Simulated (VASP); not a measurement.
# AlNi in VASP: further runs, part 2 of 2

VASP 6.6.1.

## Step 3: Elastic constants, LDA

Input file INCAR:

```
SYSTEM = AlNi
  ALGO = Fast
  EDIFF = 1E-8
  ENCUT = 600
  IBRION = 6
  ISIF = 3
  ISMEAR = -1
  LASPH = .TRUE.
  LCHARG = .FALSE.
  LREAL = .FALSE.
  LWAVE = .FALSE.
  NELM = 60
  NFREE = 2
  NSW = 1
  POTIM = 0.015
  PREC = Accurate
  SIGMA = 0.15
```

Input file KPOINTS:

```
k-points
0
G
  16 16 14
  0 0 0
```

Input file POSCAR:

```
AlNi
1.0
    2.0028655982     -2.0028644324      0.0000000000
    2.0028655982      2.0028644324      0.0000000000
    0.0000000000      0.0000000000      2.8351334304
Al Ni
1 1
Direct
    0.0000000000      0.0000000000      0.0000000000
    0.5000000000      0.5000000000      0.5000000000
```

Potentials or basis: VASP PAW LDA potentials, release 64 (Al, Ni).

Run with:

```sh
$ cat potpaw_LDA.64/Al/POTCAR potpaw_LDA.64/Ni/POTCAR > POTCAR
$ mpirun -np 1 vasp_std > vasp.out
```

Wall time 51 min (1 thread of Oxide Virtual Turin-like, shared host); peak memory 0.61 GiB.

It converged, with:

```yaml
Voigt_bulk_modulus: 187 GPa
Highest_phonon_frequency_at_Γ: 309 cm⁻¹
```

Phonon frequencies in cm⁻¹ (negative: imaginary):
| q point | frequencies |
| --- | --- |
| (0.000, 0.000, 0.000) | 0 0 0 309 309 309 |

Elastic tensor in Voigt notation (GPa, in the Cartesian axes of the cell as first typed):
```
334  66 159   0   0   0
 66 334 159   0   0   0
159 159 243   0   0   0
  0   0   0 134   0   0
  0   0   0   0 134   0
  0   0   0   0   0  42
```

Clamped-ion elastic tensor (GPa):
```
334  66 159   0   0   0
 66 334 159   0   0   0
159 159 243   0   0   0
  0   0   0 134   0   0
  0   0   0   0 134   0
  0   0   0   0   0  42
```

Spin polarisation is off, so any magnetic state and its effect on volume and gap are missing.

## Step 4: Vibrations by perturbation theory, LDA

Input file INCAR:

```
  ALGO = Normal
  EDIFF = 1E-8
  ENCUT = 600
  GGA = CA
  GGA_COMPAT = F
  IBRION = 8
  ISIF = 2
  ISMEAR = -1
  LASPH = T
  LCHARG = F
  LREAL = F
  LWAVE = F
  NBANDS = 14
  NELM = 120
  NSW = 1
  PREC = Accurate
  SIGMA = 0.15
```

Input file KPOINTS:

```
k-points
0
Gamma
  16 16 16
```

Input file POSCAR:

```
AlNi
1.0
    2.0034525913     -2.0034512374      0.0000000000
    2.0034525913      2.0034512374      0.0000000000
    0.0000000000      0.0000000000      2.8333467549
Al Ni
1 1
Direct
    0.0000000000      0.0000000000      0.0000000000
    0.5000000000      0.5000000000      0.5000000000
```

Potentials or basis: VASP PAW LDA potentials, release 64 (Al, Ni).

Run with:

```sh
$ cat potpaw_LDA.64/Al/POTCAR potpaw_LDA.64/Ni/POTCAR > POTCAR
$ mpirun -np 1 vasp_std > vasp.out
```

OUTCAR:

```text
EDIFF = 1E-8
   ENCUT = 600
   GGA = CA
   IBRION = 8
   ISIF = 2
   ISMEAR = -1
   LASPH = T
   LREAL = F
   NELM = 120
   NSW = 1
   PREC = Accurate

 ion  position               nearest neighbor table
   1  0.000  0.000  0.000-   2 2.45   2 2.45   2 2.45   2 2.45   2 2.45   2 2.45   2 2.45   2 2.45

   2  0.500  0.500  0.500-   1 2.45   1 2.45   1 2.45   1 2.45   1 2.45   1 2.45   1 2.45   1 2.45

  LATTYP: Found a simple tetragonal cell.
 ALAT       =     2.8333088688
 C/A-ratio  =     1.0000133717

  Lattice vectors:

 A1 = (   2.0034525913,  -2.0034512374,   0.0000000000)
 A2 = (   2.0034525913,   2.0034512374,   0.0000000000)
 A3 = (   0.0000000000,   0.0000000000,   2.8333467549)

Analysis of symmetry for initial positions (statically):
=====================================================================
 Subroutine PRICEL returns:
 Original cell was already a primitive cell.

 Routine SETGRP: Setting up the symmetry group for a
 simple tetragonal supercell.
[... 646 lines left out ...]

 INTERNAL STRAIN TENSOR  FOR ION    2  DIRECTION 3   (eV/Angst):
 -----------------------------------------------------------------------------
     0.00932  0.00000  0.00000
     0.00000  0.00932 -0.00000
     0.00000  0.00000  0.03278

 INTERNAL STRAIN TENSOR FOR ION    2 for displacements in x,y,z  (eV/Angst):
          X           Y           Z          XY          YZ          ZX
  --------------------------------------------------------------------------------
  x     0.00000     0.00000     0.00000     0.00000     0.00000     0.00000
  y     0.00000     0.00000     0.00000     0.00000     0.00000     0.00000
  z     0.00000     0.00000     0.00000     0.00000     0.00000     0.00000

 SECOND DERIVATIVES (NOT SYMMETRIZED)
 ------------------------------------
               1X          1Y          1Z          2X          2Y          2Z
  1X    -6.498143    0.000000    0.000000    6.498143    0.000000    0.000000
  1Y     0.000000   -6.498135    0.000000    0.000000    6.498135    0.000000
  1Z     0.000000   -0.000000   -6.498430   -0.000000    0.000000    6.498430
  2X     6.497110    0.000000    0.000000   -6.497110    0.000000    0.000000
  2Y     0.000000    6.497102    0.000000    0.000000   -6.497102    0.000000
  2Z     0.000000   -0.000000    6.497518    0.000000    0.000000   -6.497518

 Eigenvectors and eigenvalues of the dynamical matrix
 ----------------------------------------------------

   1 f  =    9.269391 THz    58.241302 2PiTHz  309.193604 cm-1    38.335104 meV
             X         Y         Z           dx          dy          dz
      0.000000  0.000000  0.000000     0.000000   -0.000000    0.827703
      2.003453  0.000000  1.416673     0.000000    0.000000   -0.561166
[... 21 lines left out ...]
   6 f/i=    0.000342 THz     0.002150 2PiTHz    0.011416 cm-1     0.001415 meV
             X         Y         Z           dx          dy          dz
      0.000000  0.000000  0.000000    -0.561162    0.000000    0.000000
      2.003453  0.000000  1.416673    -0.827706    0.000000    0.000000

--------------------------------------------------------------------------------------------------------

 ELASTIC MODULI CONTR FROM IONIC RELAXATION (kBar)
 Direction    XX          YY          ZZ          XY          YZ          ZX
 --------------------------------------------------------------------------------
 XX           0.0000      0.0000      0.0000      0.0000      0.0000      0.0000
 YY           0.0000      0.0000      0.0000      0.0000      0.0000      0.0000
 ZZ           0.0000      0.0000      0.0000      0.0000      0.0000      0.0000
 XY           0.0000      0.0000      0.0000      0.0000      0.0000      0.0000
 YZ           0.0000      0.0000      0.0000      0.0000      0.0000      0.0000
 ZX           0.0000      0.0000      0.0000      0.0000      0.0000      0.0000
 --------------------------------------------------------------------------------
```

Wall time 15 min (1 thread of Oxide Virtual Turin-like, shared host); peak memory 0.59 GiB.

Results:

* Highest phonon frequency at Γ: 309 cm⁻¹

Phonon frequencies in cm⁻¹ (negative: imaginary):
```
              q point        frequencies
(0.000, 0.000, 0.000)  0 0 0 309 309 309
```

Spin polarisation is off, so any magnetic state and its effect on volume and gap are missing.

## Step 5: Elastic constants, LDA

Input file INCAR:

```
SYSTEM = AlNi
  PREC = Accurate
  ENCUT = 600
  EDIFF = 1E-8
  ISMEAR = -1
  SIGMA = 0.15
  LREAL = .FALSE.
  LASPH = .TRUE.
  NELM = 80
  ALGO = Fast
  ISIF = 3
  LWAVE = .FALSE.
  LCHARG = .FALSE.
  GGA = CA
  NBANDS = 14
  IBRION = 6
  NFREE = 2
  POTIM = 0.015
  NSW = 1
```

Input file KPOINTS:

```
regular mesh
0
G
  16 16 14
  0 0 0
```

Input file POSCAR:

```
AlNi
1.0
    2.0028655982     -2.0028644324      0.0000000000
    2.0028655982      2.0028644324      0.0000000000
    0.0000000000      0.0000000000      2.8351334304
Al Ni
1 1
Direct
    0.0000000000      0.0000000000      0.0000000000
    0.5000000000      0.5000000000      0.5000000000
```

Potentials or basis: VASP PAW LDA potentials, release 64 (Al, Ni).

Run with:

```sh
$ cat potpaw_LDA.64/Al/POTCAR potpaw_LDA.64/Ni/POTCAR > POTCAR
$ mpirun -np 1 vasp_std > vasp.out
```

OUTCAR:

```text
SYSTEM = AlNi
   PREC = Accurate
   ENCUT = 600
   EDIFF = 1E-8
   ISMEAR = -1
   LREAL = .FALSE.
   LASPH = .TRUE.
   NELM = 80
   ISIF = 3
   GGA = CA
   IBRION = 6
   NFREE = 2
   POTIM = 0.015
   NSW = 1

 ion  position               nearest neighbor table
   1  0.000  0.000  0.000-   2 2.45   2 2.45   2 2.45   2 2.45   2 2.45   2 2.45   2 2.45   2 2.45

   2  0.500  0.500  0.500-   1 2.45   1 2.45   1 2.45   1 2.45   1 2.45   1 2.45   1 2.45   1 2.45

  LATTYP: Found a simple tetragonal cell.
 ALAT       =     2.8324788682
 C/A-ratio  =     1.0009371869

  Lattice vectors:

 A1 = (   2.0028655982,  -2.0028644324,   0.0000000000)
 A2 = (   2.0028655982,   2.0028644324,   0.0000000000)
 A3 = (   0.0000000000,   0.0000000000,   2.8351334304)

Analysis of symmetry for initial positions (statically):
[... 832 lines left out ...]
  x     0.00000     0.00000     0.00000     0.00000     0.00000     0.00000
  y     0.00000     0.00000     0.00000     0.00000     0.00000     0.00000
  z     0.00000     0.00000     0.00000     0.00000     0.00000     0.00000

 INTERNAL STRAIN TENSOR FOR ION    2 for displacements in x,y,z  (eV/Angst):
          X           Y           Z          XY          YZ          ZX
  --------------------------------------------------------------------------------
  x     0.00000     0.00000     0.00000     0.00000     0.00000     0.00000
  y     0.00000     0.00000     0.00000     0.00000     0.00000     0.00000
  z     0.00000     0.00000     0.00000     0.00000     0.00000     0.00000

 Eigenvectors and eigenvalues of the dynamical matrix
 ----------------------------------------------------

   1 f  =    9.271327 THz    58.253464 2PiTHz  309.258170 cm-1    38.343109 meV
             X         Y         Z           dx          dy          dz
      0.000000  0.000000  0.000000    -0.000000   -0.000000    0.827685
      2.002866  0.000000  1.417567    -0.000000   -0.000000   -0.561193
[... 21 lines left out ...]
   6 f/i=    0.000223 THz     0.001404 2PiTHz    0.007454 cm-1     0.000924 meV
             X         Y         Z           dx          dy          dz
      0.000000  0.000000  0.000000    -0.557218   -0.066503   -0.000000
      2.002866  0.000000  1.417567    -0.821866   -0.098088   -0.000000

--------------------------------------------------------------------------------------------------------

 ELASTIC MODULI CONTR FROM IONIC RELAXATION (kBar)
 Direction    XX          YY          ZZ          XY          YZ          ZX
 --------------------------------------------------------------------------------
 XX           0.0000      0.0000      0.0000      0.0000      0.0000      0.0000
 YY           0.0000      0.0000      0.0000      0.0000      0.0000      0.0000
 ZZ           0.0000      0.0000      0.0000      0.0000      0.0000      0.0000
 XY           0.0000      0.0000      0.0000      0.0000      0.0000      0.0000
 YZ           0.0000      0.0000      0.0000      0.0000      0.0000      0.0000
 ZX           0.0000      0.0000      0.0000      0.0000      0.0000      0.0000
 --------------------------------------------------------------------------------

 TOTAL ELASTIC MODULI (kBar)
 Direction    XX          YY          ZZ          XY          YZ          ZX
 --------------------------------------------------------------------------------
 XX        3322.0024    642.4212   1566.9989      0.0000     -0.0000      0.0000
 YY         642.4212   3321.9947   1566.9970      0.0000      0.0000      0.0000
 ZZ        1566.9989   1566.9970   2417.2192      0.0000     -0.0000      0.0000
 XY           0.0000      0.0000      0.0000    418.2129      0.0000      0.0000
 YZ          -0.0000      0.0000     -0.0000      0.0000   1337.6273      0.0000
 ZX           0.0000      0.0000      0.0000      0.0000      0.0000   1337.6289
 --------------------------------------------------------------------------------
```

Wall time 47 min (1 thread of Oxide Virtual Turin-like, shared host); peak memory 0.7 GiB.

What came out:

* Voigt bulk modulus: 185 GPa
* Highest phonon frequency at Γ: 309 cm⁻¹

Phonon frequencies in cm⁻¹ (negative: imaginary):
| q point | frequencies |
| --- | --- |
| (0.000, 0.000, 0.000) | 0 0 0 309 309 309 |

Elastic tensor in Voigt notation (GPa, in the Cartesian axes of the cell as first typed):
```
332  64 157   0   0   0
 64 332 157   0   0   0
157 157 242   0   0   0
  0   0   0 134   0   0
  0   0   0   0 134   0
  0   0   0   0   0  42
```

Clamped-ion elastic tensor (GPa):
```
332  64 157   0   0   0
 64 332 157   0   0   0
157 157 242   0   0   0
  0   0   0 134   0   0
  0   0   0   0 134   0
  0   0   0   0   0  42
```
